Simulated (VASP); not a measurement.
# WOF2 (P1) in VASP: single point with PBE+U

Aim: the single point of WOF2 with PBE+U.

Program: VASP 6.6.1. These are calculated values, not measurements. Logs are shortened: lines on timing, memory, paths and dates and some standing lists are left out, and cuts for length are marked.

## (1) The cell of the first run

The typed cell holds 4 atoms: a = 4.111 Å, b = 3.926 Å, c = 4.030 Å, α = 90.29°, β = 91.14°, γ = 89.76°.

## (2) Single point, PBE+U, collinear spin

The input, INCAR:

```
PREC     = Accurate       # precision mode
ENCUT    = 600            # plane-wave cutoff, eV
EDIFF    = 1E-6           # SCF threshold, eV
ISMEAR   = -1             # smearing method
SIGMA    = 0.15           # smearing width, eV
LREAL    = F              # projectors in reciprocal space
LASPH    = T              # aspherical terms in the spheres
NELM     = 200            # most SCF steps
ALGO     = Normal         # electronic algorithm
ISIF     = 2              # what is computed and relaxed
LWAVE    = F              # write WAVECAR
LCHARG   = F              # write CHGCAR
ISPIN    = 2              # spin polarisation
MAGMOM   = 2 0 0 0        # initial moments
LORBIT   = 11             # projections on sites
LMAXMIX  = 4              # l up to which the mixer works
LDAU     = T              # DFT+U
LDAUTYPE = 2            
LDAUL    = 2 -1 -1        # shell
LDAUU    = 3 0 0          # U, eV
LDAUJ    = 0 0 0        
LDAUPRINT= 1            
GGA      = PE             # functional
NBANDS   = 29             # bands
GGA_COMPAT= F
```

The input, KPOINTS:

```
regular mesh
0
Gamma
  2 2 2
```

The input, POSCAR:

```
WOF2
1.0
    4.1108400000      0.0084340000     -0.0403990000
    0.0084340000      3.9259440000     -0.0101770000
   -0.0403990000     -0.0101770000      4.0297990000
W O F
1 1 2
Direct
    0.2467260000      0.6617490000      0.2262520000
    0.7578730000      0.6687970000      0.1870070000
    0.2389010000      1.1626130000      0.2352760000
    0.2675130000      0.6631990000      0.6927090000
```

Potentials or basis: VASP PAW PBE potentials, release 64 (W_sv, O, F).

The run is started by

```sh
> cat potpaw_PBE.64/W_sv/POTCAR potpaw_PBE.64/O/POTCAR potpaw_PBE.64/F/POTCAR > POTCAR
> mpirun -np 1 vasp_std > vasp.out
```

OUTCAR:

```text
PREC = Accurate
   ENCUT = 600
   EDIFF = 1E-6
   ISMEAR = -1
   LREAL = F
   LASPH = T
   NELM = 200
   ISIF = 2
   ISPIN = 2
   LORBIT = 11
   GGA = PE

 ion  position               nearest neighbor table
   1  0.247  0.662  0.226-   4 1.88   3 1.96   3 1.97   2 2.01   2 2.11   4 2.15
   2  0.758  0.669  0.187-   1 2.01   1 2.11
   3  0.239  0.163  0.235-   1 1.96   1 1.97
   4  0.268  0.663  0.693-   1 1.88   1 2.15

  LATTYP: Found a triclinic cell.
 ALAT       =     5.6725243903
 B/A-ratio  =     0.6921021365
 C/A-ratio  =     1.0047478318
 COS(alpha) =     0.0005860305
 COS(beta)  =     0.5129819035
 COS(gamma) =     0.6890400372

  Lattice vectors:

 A1 = (  -4.1024060000,   3.9175100000,   0.0302220000)
 A2 = (   0.0084340000,   3.9259440000,  -0.0101770000)
 A3 = (  -4.0704410000,   0.0017430000,  -3.9894000000)

Analysis of symmetry for initial positions (statically):
=====================================================================
 Subroutine PRICEL returns:
 Original cell was already a primitive cell.

 Routine SETGRP: Setting up the symmetry group for a
 triclinic supercell.

 Subroutine GETGRP returns: Found  1 space group operations
 (whereof  1 operations were pure point group operations)
 out of a pool of  2 trial point group operations.

The static configuration has the point symmetry C_1 .

Analysis of symmetry for dynamics (positions and initial velocities):
=====================================================================
 Subroutine PRICEL returns:
 Original cell was already a primitive cell.

 Routine SETGRP: Setting up the symmetry group for a
 triclinic supercell.

 Subroutine GETGRP returns: Found  1 space group operations
 (whereof  1 operations were pure point group operations)
 out of a pool of  2 trial point group operations.

The dynamic configuration has the point symmetry C_1 .

Analysis of structural, dynamic, and magnetic symmetry:
[... 167 lines left out ...]
  o =  0.2128  v =  0.0000  0.0000  0.0000  0.0000  0.0000  0.0026 -0.0042  0.5134  0.0003 -0.8581      0.0000  0.0000  0.0000  0.0000  0.0000  0.0000  0.0000  0.0000  0.0000  0.0000
  o =  0.2345  v = -0.0000  0.0041 -0.5408 -0.0037  0.8411  0.0000  0.0000  0.0000  0.0000  0.0000      0.0000  0.0000  0.0000  0.0000  0.0000  0.0000  0.0000  0.0000  0.0000  0.0000
  o =  0.5735  v =  0.1497  0.0004  0.0080 -0.9887  0.0008  0.0000  0.0000  0.0000  0.0000  0.0000      0.0000  0.0000  0.0000  0.0000  0.0000  0.0000  0.0000  0.0000  0.0000  0.0000
  o =  0.5792  v =  0.9887  0.0070  0.0006  0.1497  0.0010  0.0000  0.0000  0.0000  0.0000  0.0000      0.0000  0.0000  0.0000  0.0000  0.0000  0.0000  0.0000  0.0000  0.0000  0.0000
  o =  0.8628  v = -0.0070  1.0000  0.0015 -0.0007 -0.0039  0.0000  0.0000  0.0000  0.0000  0.0000      0.0000  0.0000  0.0000  0.0000  0.0000  0.0000  0.0000  0.0000  0.0000  0.0000

 number of electron      34.0000008 magnetization       1.9804979

 Free energy of the ion-electron system (eV)
  ---------------------------------------------------
  ext. energy  EPLUGINS =         0.00000000
  ---------------------------------------------------
  free energy    TOTEN  =       -25.95173559 eV

  energy without entropy =      -25.91967250  energy(sigma->0) =      -25.93570405

 E-fermi :   3.1554     XC(G=0):  -8.7747

 val. band max:        2.7005546782   @ k =  -0.0000   0.5000   0.5000
 cond. band min:       3.6640408666   @ k =   0.0000   0.0000   0.0000
 fundamental gap:      0.9634861885
 Fermi energy:         3.1554118067

 spin component 1

 k-point     1 :       0.0000    0.0000    0.0000
  band No.  band energies     occupation
      1     -73.7881      1.00000
      2     -38.2521      1.00000
      3     -38.2288      1.00000
      4     -37.9426      1.00000
      5     -23.7299      1.00000
      6     -23.3030      1.00000
[... 245 lines left out ...]
     28      13.9365      0.00000
     29      13.9666      0.00000
 Fermi energy:         3.1554118067

 spin component 2

 k-point     1 :       0.0000    0.0000    0.0000
  band No.  band energies     occupation
      1     -72.8921      1.00000
      2     -36.9961      1.00000
      3     -36.9631      1.00000
      4     -36.8777      1.00000
      5     -23.5662      1.00000
      6     -23.1507      1.00000
[... 245 lines left out ...]
     28      14.0767      0.00000
     29      14.2653      0.00000

------------------------ aborting loop because EDIFF is reached ----------------------------------------

  FORCE on cell =-STRESS in cart. coord.  units (eV):
  Direction    XX          YY          ZZ          XY          YZ          ZX
  --------------------------------------------------------------------------------------
  -------------------------------------------------------------------------------------
  Total      -11.3803065      9.6040018      7.5712387     -0.0241573      0.0070454      0.5322101
  in kB     -280.3844869    236.6204398    186.5378481     -0.5951789      0.1735834     13.1124291
  external PRESSURE =      47.5912670 kB  Pullay stress =       0.0000000 kB

 VOLUME and BASIS-vectors are now :
 -----------------------------------------------------------------------------
  energy-cutoff  :      600.00
  volume of cell :       65.03
      direct lattice vectors                 reciprocal lattice vectors
     4.110840000  0.008434000 -0.040399000     0.243284300 -0.000516322  0.002437637
     0.008434000  3.925944000 -0.010177000    -0.000516322  0.254718572  0.000638099
    -0.040399000 -0.010177000  4.029799000     0.002437637  0.000638099  0.248177384

 POSITION                                       TOTAL-FORCE (eV/Angst)
 -----------------------------------------------------------------------------------
      1.01069      2.59777      0.89505         0.076386      0.213026     -3.947450
      3.11358      2.63015      0.71618        -0.182632     -0.160707      0.646379
      0.97395      0.63803      0.93681         0.099630     -0.042236      0.038890
      1.07731      2.59889      2.77392         0.006616     -0.010083      3.262181
 -----------------------------------------------------------------------------------
    total drift:                                0.000101     -0.000244     -0.000582

  FREE ENERGIE OF THE ION-ELECTRON SYSTEM (eV)
  ---------------------------------------------------
  free  energy   TOTEN  =       -25.9517355916 eV

  energy  without entropy=      -25.9196724987  energy(sigma->0) =      -25.93570405

 total charge

# of ion       s       p       d       tot
------------------------------------------
    1        2.242   6.331   3.071  11.645
    2        1.547   3.416   0.000   4.962
    3        1.725   4.453   0.000   6.178
    4        1.727   4.434   0.000   6.160
--------------------------------------------------
tot          7.241  18.634   3.071  28.946

 magnetization (x)

# of ion       s       p       d       tot
------------------------------------------
    1        0.014   0.017   1.758   1.789
    2       -0.006  -0.164   0.000  -0.170
    3       -0.001   0.070   0.000   0.069
    4       -0.001   0.067   0.000   0.067
--------------------------------------------------
tot          0.006  -0.009   1.758   1.755
```

OSZICAR:

```text
N       E                     dE             d eps       ncg     rms          rms(c)
DAV:   1     0.357450953762E+03    0.35745E+03   -0.20724E+04   944   0.130E+03
DAV:   2    -0.862913761177E+01   -0.36608E+03   -0.35028E+03  1042   0.390E+02
DAV:   3    -0.303923683239E+02   -0.21763E+02   -0.21559E+02  1067   0.954E+01
DAV:   4    -0.306277953775E+02   -0.23543E+00   -0.23535E+00  1032   0.109E+01
DAV:   5    -0.306306602951E+02   -0.28649E-02   -0.28649E-02  1018   0.111E+00    0.312E+01
DAV:   6    -0.260606275749E+02    0.45700E+01   -0.12595E+01  1050   0.299E+01    0.125E+01
DAV:   7    -0.259110996483E+02    0.14953E+00   -0.11289E+00   978   0.743E+00    0.930E+00
DAV:   8    -0.259072591469E+02    0.38405E-02   -0.26787E-01   968   0.351E+00    0.312E+00
DAV:   9    -0.259158332640E+02   -0.85741E-02   -0.28480E-02   998   0.126E+00    0.798E-01
DAV:  10    -0.259234327713E+02   -0.75995E-02   -0.68473E-03   948   0.622E-01    0.570E-01
DAV:  11    -0.259452527700E+02   -0.21820E-01   -0.24495E-02   973   0.814E-01    0.411E-01
DAV:  12    -0.259497095467E+02   -0.44568E-02   -0.13040E-02   958   0.781E-01    0.228E-01
DAV:  13    -0.259515548382E+02   -0.18453E-02   -0.22002E-03   963   0.305E-01    0.104E-01
DAV:  14    -0.259514659662E+02    0.88872E-04   -0.40414E-04   983   0.142E-01    0.853E-02
DAV:  15    -0.259517286378E+02   -0.26267E-03   -0.22410E-04   948   0.108E-01    0.240E-02
DAV:  16    -0.259517358441E+02   -0.72063E-05   -0.18314E-05   983   0.298E-02    0.102E-02
DAV:  17    -0.259517355916E+02    0.25255E-06   -0.24471E-06   830   0.979E-03
   1 F= -.25951736E+02 E0= -.25935704E+02  d E =-.320631E-01  mag=     1.9814
```

stdout:

```text
POSCAR found type information on POSCAR W O F
 POSCAR found :  3 types and       4 ions
 scaLAPACK will be used
 LDA part: xc-table for (Slater+PW92), standard interpolation
 POSCAR, INCAR and KPOINTS ok, starting setup
 FFT: planning ... GRIDC
 FFT: planning ... GRID_SOFT
 FFT: planning ... GRID
 WAVECAR not read
 entering main loop
```

Run time: 48 s. Hardware: 1 thread of Intel Xeon 8481C, shared host; peak memory 0.22 GiB.

Results:

```
Free energy                                           : -25.9517 eV
Pressure                                              : 4.8 GPa
Largest force                                         : 3.954 eV/Å
Band gap on the k mesh                                : zero (filled and empty bands overlap)
Net moment                                            : 1.98 μB per cell
Site moments                                          : W +1.79; O -0.17; F +0.07 μB
Valence electrons inside the program's atomic spheres : W 11.64; O 4.96; F 6.18, 6.16
```

Forces in eV/Å, atoms in the order of the input:
```
W    0.076  0.213 -3.947
O   -0.183 -0.161  0.646
F    0.100 -0.042  0.039
F    0.007 -0.010  3.262
```

Stress tensor (GPa, compression positive):
```
-28.04  -0.06   1.31
 -0.06  23.66   0.02
  1.31   0.02  18.65
```

Eigenvalues of the final occupation matrices:
| site | spin | trace | eigenvalues |
| --- | --- | --- | --- |
| site 1 d | 1 | 2.44 | 0.19 0.23 0.57 0.58 0.86 |
| site 1 d | 2 | 0.67 | 0.07 0.10 0.11 0.18 0.21 |

Caveat: the k points lie up to 0.80 Å⁻¹ apart, too coarse for converged energies and pressures of a metal; spin-orbit coupling is left out, which moves the levels of the heavy elements; forces of over 1 eV/Å act on the atoms, so gaps and moduli don't describe the material at rest.

The gap in the log of VASP goes by the Fermi energy; the results here count the filled bands.